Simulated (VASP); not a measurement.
Input of a VASP 6.6.1 run:

File POSCAR:

```
Pt
1.0
    2.8296822562      0.0000000000      0.0000000000
   -1.4148411281      2.4505767185      0.0000000000
    0.0000000000      0.0000000000      4.7921340000
Pt
2
Direct
    0.6666666667      0.3333333333      0.7500000000
    0.3333333333      0.6666666667      0.2500000000
```

File INCAR.step1:

```
  PREC = Accurate
  ENCUT = 520
  ISMEAR = 0
  SIGMA = 0.15
  LREAL = F
  LASPH = T
  NELM = 100
  NBANDS = 17
  GGA = PE
  ALGO = Normal
  EDIFF = 1E-4
  LWAVE = T
  LCHARG = F
```

Contents of INCAR.step2:

```
  PREC = Accurate
  ENCUT = 520
  EDIFF = 1E-7
  ISMEAR = 0
  SIGMA = 0.15
  LREAL = F
  LASPH = T
  NELM = 100
  ALGO = Normal
  ISIF = 2
  LWAVE = F
  LCHARG = F
  METAGGA = R2SCAN
  LMIXTAU = T
  NBANDS = 17
  ISTART = 1
```

KPOINTS

```
Automatic mesh
0
Gamma
  18 18 10
```

Potentials or basis: VASP PAW PBE potentials, release 64 (Pt).

Run with:

```console
$ cat potpaw_PBE.64/Pt/POTCAR > POTCAR
$ cp INCAR.step1 INCAR
$ mpirun -np 1 vasp_std > vasp.out
$ cp INCAR.step2 INCAR
$ mpirun -np 1 vasp_std > vasp.out
```

Q: Estimate the band gap on the k mesh.

A: Zero (bands 10 and 11 overlap by 1.21 eV).

Q: Estimate the pressure.

A: -16.2 GPa.

Stress tensor (GPa, compression positive):
```
-18.03   0.00   0.00
  0.00 -18.03   0.00
  0.00   0.00 -12.53
```

Caveat: the cell differs from its parent crystal (strain +0.025 along x and y, +0.000 along z); the stress differs along the axes, from -18 to -13 GPa; the PAW data sets were made with another functional, which shifts forces and pressure a little; spin-orbit coupling is left out, which moves the levels of the heavy elements.

Run time: a run of the r2SCAN single point behind this (2 atoms in its input) took 4.8 min of wall time on one MPI rank of AMD EPYC 9R45 (Zen 5). The host was shared, so the time is rough.
